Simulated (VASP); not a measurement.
# TiCo (Fm-3m) in VASP: further runs

The runs below take TiCo through single point, relaxation of cell and atoms, with PBE.

Everything below comes from runs of VASP 6.6.1. Logs are shortened: lines on timing, memory, paths and dates and some standing lists are left out, and cuts for length are marked.

### 1 The cell of the first run

The structure is cubic, space group Fm-3m (No. 225). Conventional cell: a = 4.590 Å, b = 4.590 Å, c = 4.590 Å, α = 90.00°, β = 90.00°, γ = 90.00°. Ti (site symmetry m-3m) has 6 Co at 2.29 Å within 3.0 Å. Co (site symmetry m-3m) has 6 Ti at 2.29 Å within 3.0 Å.

The cell was generated, and may not be a known phase.

### 2 Single point, PBE, collinear spin, ferromagnetic start

File INCAR:

```
SYSTEM = TiCo
PREC = Accurate
ENCUT = 520
EDIFF = 1E-6
ISMEAR = 0
SIGMA = 0.1
LREAL = .FALSE.
LASPH = .TRUE.
NELM = 150
ALGO = Normal
ISIF = 2
LWAVE = .FALSE.
LCHARG = .FALSE.
ISPIN = 2
MAGMOM = 0 3
LORBIT = 11
LMAXMIX = 4
GGA = PE
NBANDS = 22
```

File KPOINTS:

```
regular mesh
0
G
  6 6 6
  0 0 0
```

File POSCAR:

```
TiCo
1.0
    0.0000000000      2.2949231600      2.2949231600
    2.2949231600      0.0000000000      2.2949231600
    2.2949231600      2.2949231600      0.0000000000
Ti Co
1 1
Direct
    0.0000000000      0.0000000000      0.0000000000
    0.5000000000      0.5000000000      0.5000000000
```

Potentials or basis: VASP PAW PBE potentials, release 64 (Ti_sv, Co).

Command:

```console
> cat potpaw_PBE.64/Ti_sv/POTCAR potpaw_PBE.64/Co/POTCAR > POTCAR
> mpirun -np 1 vasp_std > vasp.out
```

OUTCAR:

```text
SYSTEM = TiCo
   PREC = Accurate
   ENCUT = 520
   EDIFF = 1E-6
   ISMEAR = 0
   LREAL = .FALSE.
   LASPH = .TRUE.
   NELM = 150
   ISIF = 2
   ISPIN = 2
   LORBIT = 11
   GGA = PE

 ion  position               nearest neighbor table
   1  0.000  0.000  0.000-   2 2.29   2 2.29   2 2.29   2 2.29   2 2.29   2 2.29
   2  0.500  0.500  0.500-   1 2.29   1 2.29   1 2.29   1 2.29   1 2.29   1 2.29

  LATTYP: Found a face centered cubic cell.
 ALAT       =     4.5898463200

  Lattice vectors:

 A1 = (   0.0000000000,   2.2949231600,   2.2949231600)
 A2 = (   2.2949231600,   0.0000000000,   2.2949231600)
 A3 = (   2.2949231600,   2.2949231600,   0.0000000000)

Analysis of symmetry for initial positions (statically):
=====================================================================
 Subroutine PRICEL returns:
 Original cell was already a primitive cell.

 Routine SETGRP: Setting up the symmetry group for a
 face centered cubic supercell.

 Subroutine GETGRP returns: Found 48 space group operations
 (whereof 48 operations were pure point group operations)
 out of a pool of 48 trial point group operations.

The static configuration has the point symmetry O_h .

Analysis of symmetry for dynamics (positions and initial velocities):
=====================================================================
 Subroutine PRICEL returns:
 Original cell was already a primitive cell.

 Routine SETGRP: Setting up the symmetry group for a
 face centered cubic supercell.

 Subroutine GETGRP returns: Found 48 space group operations
 (whereof 48 operations were pure point group operations)
 out of a pool of 48 trial point group operations.

The dynamic configuration has the point symmetry O_h .

Analysis of structural, dynamic, and magnetic symmetry:
=====================================================================
 Subroutine PRICEL returns:
 Original cell was already a primitive cell.

 Routine SETGRP: Setting up the symmetry group for a
 face centered cubic supercell.

 Subroutine GETGRP returns: Found 48 space group operations
 (whereof 48 operations were pure point group operations)
 out of a pool of 48 trial point group operations.

The overall configuration has the point symmetry O_h .

 Subroutine INISYM returns: Found 48 space group operations
 (whereof 48 operations are pure point group operations),
 and found     1 'primitive' translations

----------------------------------------------------------------------------------------

                                     Primitive cell

  volume of cell :      24.1732

  direct lattice vectors                    reciprocal lattice vectors
     0.000000000  2.294923160  2.294923160    -0.217872218  0.217872218  0.217872218
     2.294923160  0.000000000  2.294923160     0.217872218 -0.217872218  0.217872218
     2.294923160  2.294923160  0.000000000     0.217872218  0.217872218 -0.217872218

  length of vectors
     3.245511457  3.245511457  3.245511457     0.377365752  0.377365752  0.377365752

  position of ions in fractional coordinates (direct lattice)
     0.000000000  0.000000000  0.000000000
     0.500000000  0.500000000  0.500000000

  ion indices of the primitive-cell ions
   primitive index   ion index
                 1           1
                 2           2

----------------------------------------------------------------------------------------

 KPOINTS: regular mesh

Automatic generation of k-mesh.
 Grid dimensions read from file:
 generate k-points for:    6    6    6

 Generating k-lattice:

  Cartesian coordinates                     Fractional coordinates (reciprocal lattice)
    -0.036312036  0.036312036  0.036312036     0.166666667  0.000000000  0.000000000
     0.036312036 -0.036312036  0.036312036     0.000000000  0.166666667  0.000000000
     0.036312036  0.036312036 -0.036312036     0.000000000  0.000000000  0.166666667

  Length of vectors
     0.062894292  0.062894292  0.062894292

  Shift w.r.t. Gamma in fractional coordinates (k-lattice)
     0.000000000  0.000000000  0.000000000

[... 43 lines left out ...]
 maximum number of plane-waves:       660
   NGX = 13   NGY = 13   NGZ = 13

 number of electron      20.9999989 magnetization      -0.0035268

 number of electron      20.9999989 magnetization       0.0002542

 Free energy of the ion-electron system (eV)
  ---------------------------------------------------
  ext. energy  EPLUGINS =         0.00000000
  ---------------------------------------------------
  free energy    TOTEN  =       -14.34652796 eV

  energy without entropy =      -14.33211051  energy(sigma->0) =      -14.33931924

 E-fermi :  10.9192     XC(G=0): -12.9895

 val. band max:       10.9186716505   @ k =  -0.3333   0.1667   0.0000
 cond. band min:      10.9418248897   @ k =  -0.3333   0.3333   0.1667
 fundamental gap:      0.0231532392
 Fermi energy:        10.9192219712

 spin component 1

 k-point     1 :       0.0000    0.0000    0.0000
  band No.  band energies     occupation
      1     -45.6272      1.00000
      2     -21.8065      1.00000
      3     -21.8065      1.00000
      4     -21.8065      1.00000
      5       3.3519      1.00000
      6       7.4681      1.00000
[... 14 lines left out ...]
     21      30.5705      0.00000
     22      30.5705      0.00000
[... 351 lines left out ...]
 k-point    16 :      -0.3333    0.5000    0.1667
  band No.  band energies     occupation
      1     -45.5820      1.00000
      2     -22.0099      1.00000
      3     -21.9367      1.00000
      4     -21.9217      1.00000
      5       6.7199      1.00000
      6       8.1090      1.00000
[... 14 lines left out ...]
     21      30.6079      0.00000
     22      35.3511      0.00000
 Fermi energy:        10.9192219712

 spin component 2

 k-point     1 :       0.0000    0.0000    0.0000
  band No.  band energies     occupation
      1     -45.6272      1.00000
      2     -21.8064      1.00000
      3     -21.8064      1.00000
      4     -21.8064      1.00000
      5       3.3519      1.00000
      6       7.4682      1.00000
[... 14 lines left out ...]
     21      30.5706      0.00000
     22      30.5706      0.00000
[... 352 lines left out ...]
  band No.  band energies     occupation
      1     -45.5820      1.00000
      2     -22.0099      1.00000
      3     -21.9366      1.00000
      4     -21.9216      1.00000
      5       6.7200      1.00000
      6       8.1090      1.00000
[... 14 lines left out ...]
     21      30.6080      0.00000
     22      35.3512      0.00000

------------------------ aborting loop because EDIFF is reached ----------------------------------------

  FORCE on cell =-STRESS in cart. coord.  units (eV):
  Direction    XX          YY          ZZ          XY          YZ          ZX
  --------------------------------------------------------------------------------------
  -------------------------------------------------------------------------------------
  Total        5.0007447      5.0007447      5.0007447      0.0000000     -0.0000000      0.0000000
  in kB      331.4445032    331.4445032    331.4445032      0.0000000     -0.0000000      0.0000000
  external PRESSURE =     331.4445032 kB  Pullay stress =       0.0000000 kB

 VOLUME and BASIS-vectors are now :
 -----------------------------------------------------------------------------
  energy-cutoff  :      520.00
  volume of cell :       24.17
      direct lattice vectors                 reciprocal lattice vectors
     0.000000000  2.294923160  2.294923160    -0.217872218  0.217872218  0.217872218
     2.294923160  0.000000000  2.294923160     0.217872218 -0.217872218  0.217872218
     2.294923160  2.294923160  0.000000000     0.217872218  0.217872218 -0.217872218

 POSITION                                       TOTAL-FORCE (eV/Angst)
 -----------------------------------------------------------------------------------
      0.00000      0.00000      0.00000        -0.000000     -0.000000      0.000000
      2.29492      2.29492      2.29492         0.000000      0.000000     -0.000000
 -----------------------------------------------------------------------------------
    total drift:                                0.000000     -0.000000     -0.000000

  FREE ENERGIE OF THE ION-ELECTRON SYSTEM (eV)
  ---------------------------------------------------
  free  energy   TOTEN  =       -14.3465279644 eV

  energy  without entropy=      -14.3321105071  energy(sigma->0) =      -14.33931924

 total charge

# of ion       s       p       d       tot
------------------------------------------
    1        2.283   6.193   2.122  10.598
    2        0.651   0.421   7.613   8.685
--------------------------------------------------
tot          2.934   6.614   9.735  19.283

 magnetization (x)

# of ion       s       p       d       tot
------------------------------------------
    1       -0.000   0.000   0.000   0.000
    2        0.000   0.000   0.000   0.000
--------------------------------------------------
tot          0.000   0.000   0.000   0.000
```

Wall time 39 s (1 thread of Intel Xeon 8259CL, shared host); peak memory 0.15 GiB.

Results:

```yaml
Free_energy: -14.3465 eV
Pressure: 33.1 GPa
Net_moment: 0.00 μB per cell
Valence_electrons_inside_the_program's_atomic_spheres: Ti 10.60; Co 8.69
```

Levels at points of the mesh, in eV from the Fermi level:
Spin up:
| k point | band 6 | band 7 | band 8 | band 9 | band 10 | band 11 | band 12 | band 13 | band 14 | band 15 |
| --- | --- | --- | --- | --- | --- | --- | --- | --- | --- | --- |
| (0.00, 0.00, 0.00) | -3.45 | -3.45 | -3.26 | -3.26 | -3.26 | 2.84 | 2.84 | 2.84 | 4.38 | 4.38 |
| (0.50, 0.00, 0.00) | -3.52 | -1.82 | -1.82 | -1.13 | -1.13 | -0.06 | -0.06 | 0.71 | 2.42 | 2.42 |
| (0.50, 0.50, 0.00) | -3.35 | -2.75 | -2.06 | -0.97 | -0.97 | -0.44 | 2.57 | 2.88 | 2.88 | 4.50 |
Spin down:
| k point | band 7 | band 8 | band 9 | band 10 | band 11 | band 12 | band 13 | band 14 |
| --- | --- | --- | --- | --- | --- | --- | --- | --- |
| (0.00, 0.00, 0.00) | -3.45 | -3.26 | -3.26 | -3.26 | 2.84 | 2.84 | 2.84 | 4.38 |
| (0.50, 0.00, 0.00) | -1.82 | -1.82 | -1.13 | -1.13 | -0.06 | -0.06 | 0.71 | 2.42 |
| (0.50, 0.50, 0.00) | -2.75 | -2.06 | -0.97 | -0.97 | -0.44 | 2.57 | 2.88 | 2.88 |

Caveat: the k points lie up to 0.40 Å⁻¹ apart; the moments typed at the start vanished in this run.

### 3 Single point, PBE, collinear spin, ferromagnetic start

This run uses another cell than the first one, of 14.28 Å³/atom.

File INCAR:

```
SYSTEM = TiCo
PREC     = Accurate       ! precision mode
ENCUT    = 520            ! plane-wave cutoff, eV
EDIFF    = 1E-6           ! SCF threshold, eV
ISMEAR   = 0              ! smearing method
SIGMA    = 0.1            ! smearing width, eV
LREAL    = .FALSE.        ! projectors in reciprocal space
LASPH    = .TRUE.         ! aspherical terms in the spheres
NELM     = 150            ! most SCF steps
ALGO     = Normal         ! electronic algorithm
ISIF     = 2              ! what is computed and relaxed
LWAVE    = .FALSE.        ! write WAVECAR
LCHARG   = .FALSE.        ! write CHGCAR
ISPIN    = 2              ! spin polarisation
MAGMOM   = 0 3            ! initial moments
LORBIT   = 11             ! projections on sites
LMAXMIX  = 4              ! l up to which the mixer works
GGA      = PE             ! functional
NBANDS   = 22             ! bands
```

KPOINTS is that of step 2.

File POSCAR:

```
TiCo
1.0
    0.0000000000      2.4260555810      2.4260555810
    2.4260555810      0.0000000000      2.4260555810
    2.4260555810      2.4260555810      0.0000000000
Ti Co
1 1
Direct
    0.0000000000      0.0000000000      0.0000000000
    0.5000000000      0.5000000000      0.5000000000
```

Potentials or basis: VASP PAW PBE potentials, release 64 (Ti_sv, Co).

Command:

```console
> cat potpaw_PBE.64/Ti_sv/POTCAR potpaw_PBE.64/Co/POTCAR > POTCAR
> mpirun -np 1 vasp_std > vasp.out
```

Run time: 73 s. Hardware: 1 thread of Intel Xeon 8259CL, shared host; peak memory 0.18 GiB.

The run converged. Its results:

```yaml
Free_energy: -14.7381 eV
Pressure: -0.3 GPa
Net_moment: 0.00 μB per cell
Valence_electrons_inside_the_program's_atomic_spheres: Ti 10.32; Co 8.41
```

Levels at points of the mesh, in eV from the Fermi level:
Spin up:
```csv
k point,band 6,band 7,band 8,band 9,band 10,band 11,band 12,band 13,band 14,band 15
"(0.00, 0.00, 0.00)",-2.72,-2.72,-2.50,-2.50,-2.50,2.37,2.37,2.37,3.58,3.58
"(0.50, 0.00, 0.00)",-2.99,-1.44,-1.44,-0.83,-0.83,0.03,0.03,0.41,2.06,2.06
"(0.50, 0.50, 0.00)",-3.01,-2.16,-1.70,-0.69,-0.69,-0.48,2.16,2.42,2.42,3.66
```
Spin down:
| k point | band 8 | band 9 | band 10 | band 11 | band 12 | band 13 |
| --- | --- | --- | --- | --- | --- | --- |
| (0.00, 0.00, 0.00) | -2.50 | -2.50 | -2.50 | 2.37 | 2.37 | 2.37 |
| (0.50, 0.00, 0.00) | -1.44 | -0.83 | -0.83 | 0.03 | 0.03 | 0.41 |
| (0.50, 0.50, 0.00) | -1.70 | -0.69 | -0.69 | -0.48 | 2.16 | 2.42 |

Caveat: the k points lie up to 0.37 Å⁻¹ apart; the moments typed at the start vanished in this run.

### 4 Relaxation of cell and atoms, PBE, collinear spin, ferromagnetic start

File INCAR:

```
SYSTEM = TiCo
  ALGO = Normal
  EDIFF = 1E-6
  EDIFFG = -0.04
  ENCUT = 600
  GGA = PE
  IBRION = 2
  ISIF = 3
  ISMEAR = 0
  ISPIN = 2
  LASPH = .TRUE.
  LCHARG = .FALSE.
  LMAXMIX = 4
  LORBIT = 11
  LREAL = .FALSE.
  LWAVE = .FALSE.
  MAGMOM = 0 3
  NELM = 150
  NSW = 90
  PREC = Accurate
  SIGMA = 0.1
```

File KPOINTS:

```
k-points
0
G
  6 6 6
  0 0 0
```

File POSCAR:

```
TiCo
1.0
    0.0000000000      2.2949231600      2.2949231600
    2.2949231600      0.0000000000      2.2949231600
    2.2949231600      2.2949231600      0.0000000000
Ti Co
1 1
Direct
    0.0000000000      0.0000000000      0.0000000000
    0.5000000000      0.5000000000      0.5000000000
```

Command:

```console
> cat potpaw_PBE.64/Ti_sv/POTCAR potpaw_PBE.64/Co/POTCAR > POTCAR
> mpirun -np 1 vasp_std > vasp.out
```

Run time: 3.1 min. Hardware: 1 thread of Intel Xeon 8259CL, shared host; peak memory 0.18 GiB.

It converged, with:

* Free energy: -14.7358 eV
* Relaxed volume: 14.32 Å³/atom
* Relaxed cell: a = 3.434 Å, b = 3.434 Å, c = 3.434 Å, α = 60.00°, β = 60.00°, γ = 60.00°
* Space group after relaxing (to 0.1 Å): Fm-3m (No. 225)
* Energy gained by relaxing: 194.9 meV/atom
* Ionic steps: 3
* Pressure after relaxing: -0.4 GPa
* Net moment: 0.00 μB per cell
* Valence electrons inside the program's atomic spheres: Ti 10.31; Co 8.41

Step by step:
| step | energy change (eV) | largest force (eV/Å) | pressure (GPa) | volume (Å³) |
| --- | --- | --- | --- | --- |
| 1 | 0.0000 | 0.0000 | 33.11 | 24.17 |
| 2 | -0.0409 | 0.0000 | -17.36 | 34.01 |
| 3 | -0.3897 | 0.0000 | -0.43 | 28.63 |

Final structure:
```
Ti Co
1.0
     0.00000    2.42818    2.42818
     2.42818    0.00000    2.42818
     2.42818    2.42818    0.00000
Ti Co
1 1
Direct
  0.00000 0.00000 0.00000
  0.50000 0.50000 0.50000
```

Levels at points of the mesh, in eV from the Fermi level:
Spin up:
```tsv
k point	band 7	band 8	band 9	band 10	band 11	band 12	band 13	band 14
(0.00, 0.00, 0.00)	-2.71	-2.49	-2.49	-2.49	2.36	2.36	2.36	3.56
(0.50, 0.00, 0.00)	-1.43	-1.43	-0.83	-0.83	0.03	0.03	0.41	2.05
(0.50, 0.50, 0.00)	-2.15	-1.69	-0.69	-0.69	-0.48	2.15	2.41	2.41
```
Spin down:
```tsv
k point	band 7	band 8	band 9	band 10	band 11	band 12	band 13	band 14
(0.00, 0.00, 0.00)	-2.71	-2.49	-2.49	-2.49	2.36	2.36	2.36	3.56
(0.50, 0.00, 0.00)	-1.43	-1.43	-0.83	-0.83	0.03	0.03	0.41	2.05
(0.50, 0.50, 0.00)	-2.15	-1.69	-0.69	-0.69	-0.48	2.15	2.41	2.41
```

Caveat: the k points lie up to 0.37 Å⁻¹ apart in the final cell; the volume moved by over 15 % at a fixed basis, so the end points are rough; the moments typed at the start vanished in this run.

### 5 Single point, PBE

This run uses another cell than the first one, of 14.28 Å³/atom.

File INCAR:

```
PREC = Accurate ; ENCUT = 520
EDIFF = 1E-6 ; ISMEAR = 0
SIGMA = 0.1 ; LREAL = False
LASPH = True ; NELM = 60
ALGO = Normal ; ISIF = 2
LWAVE = False ; LCHARG = True
GGA = PE ; LELF = True
LVHAR = True ; NBANDS = 18
```

File KPOINTS:

```
regular mesh
0
Gamma
  20 20 20
```

File POSCAR:

```
TiCo
1.0
    0.0000000000      2.4260555810      2.4260555810
    2.4260555810      0.0000000000      2.4260555810
    2.4260555810      2.4260555810      0.0000000000
Ti Co
1 1
Direct
    0.0000000000      0.0000000000      0.0000000000
    0.5000000000      0.5000000000      0.5000000000
```

Command:

```console
> cat potpaw_PBE.64/Ti_sv/POTCAR potpaw_PBE.64/Co/POTCAR > POTCAR
> mpirun -np 1 vasp_std > vasp.out
```

It took 4.3 min on 1 thread of Intel Xeon 8259CL, shared host; peak memory 0.27 GiB.

Results (log left out):

* Free energy: -14.7437 eV
* Pressure: -0.3 GPa
* Band gap on the k mesh: zero (an odd number of electrons rules out a gap without spin polarisation)

Levels at points of the mesh, in eV from the Fermi level:
```csv
k point,band 8,band 9,band 10,band 11,band 12,band 13
"(0.00, 0.00, 0.00)",-2.53,-2.53,-2.53,2.34,2.34,2.34
"(0.50, 0.00, 0.00)",-1.47,-0.86,-0.86,0.00,0.00,0.38
"(0.50, 0.50, 0.00)",-1.73,-0.72,-0.72,-0.51,2.13,2.39
```

Caveat: the run has no spin polarisation. Spin polarisation is off, so any magnetic state and its effect on volume and gap are missing.

### 6 Relaxation of cell and atoms, PBE

This run uses another cell than the first one, of 14.28 Å³/atom.

File INCAR:

```
PREC     = Accurate       # precision mode
ENCUT    = 600            # plane-wave cutoff, eV
EDIFF    = 1E-6           # SCF threshold, eV
ISMEAR   = 0              # smearing method
SIGMA    = 0.1            # smearing width, eV
LREAL    = False          # projectors in reciprocal space
LASPH    = True           # aspherical terms in the spheres
NELM     = 60             # most SCF steps
ALGO     = Fast           # electronic algorithm
ISIF     = 3              # what is computed and relaxed
LWAVE    = False          # write WAVECAR
LCHARG   = False          # write CHGCAR
GGA      = PE             # functional
IBRION   = 2              # ionic algorithm
NSW      = 100            # ionic steps
EDIFFG   = -0.01          # ionic threshold
```

KPOINTS is that of step 5.

POSCAR is that of step 5.

Potentials or basis: VASP PAW PBE potentials, release 64 (Ti_sv, Co).

Command:

```console
> cat potpaw_PBE.64/Ti_sv/POTCAR potpaw_PBE.64/Co/POTCAR > POTCAR
> mpirun -np 1 vasp_std > vasp.out
```

Wall time 16 min (1 thread of Intel Xeon 8259CL, shared host); peak memory 0.29 GiB.

It converged, with:

| Property | Result |
| --- | --- |
| Free energy | -14.7433 eV |
| Relaxed volume | 14.26 Å³/atom |
| Relaxed cell | a = 3.429 Å, b = 3.429 Å, c = 3.429 Å, α = 60.00°, β = 60.00°, γ = 60.00° |
| Space group after relaxing (to 0.1 Å) | Fm-3m (No. 225) |
| Energy gained by relaxing | 0.0 meV/atom |
| Ionic steps | 4 |
| Pressure after relaxing | 0.0 GPa |
| Band gap on the k mesh | zero (an odd number of electrons rules out a gap without spin polarisation) |

Final structure:
```
Ti Co
1.0
     0.00000    2.42482    2.42482
     2.42482    0.00000    2.42482
     2.42482    2.42482    0.00000
Ti Co
1 1
Direct
  0.00000 0.00000 0.00000
  0.50000 0.50000 0.50000
```

Levels at points of the mesh, in eV from the Fermi level:
```csv
k point,band 6,band 7,band 8,band 9,band 10,band 11,band 12,band 13,band 14
"(0.00, 0.00, 0.00)",-2.75,-2.75,-2.53,-2.53,-2.53,2.35,2.35,2.35,3.56
"(0.50, 0.00, 0.00)",-3.03,-1.47,-1.47,-0.86,-0.86,0.00,0.00,0.38,2.04
"(0.50, 0.50, 0.00)",-3.04,-2.19,-1.73,-0.72,-0.72,-0.51,2.14,2.40,2.40
```

Caveat: the run has no spin polarisation. Spin polarisation is off, so any magnetic state and its effect on volume and gap are missing.

The gap in the log of VASP goes by the Fermi energy; the results here count the filled bands.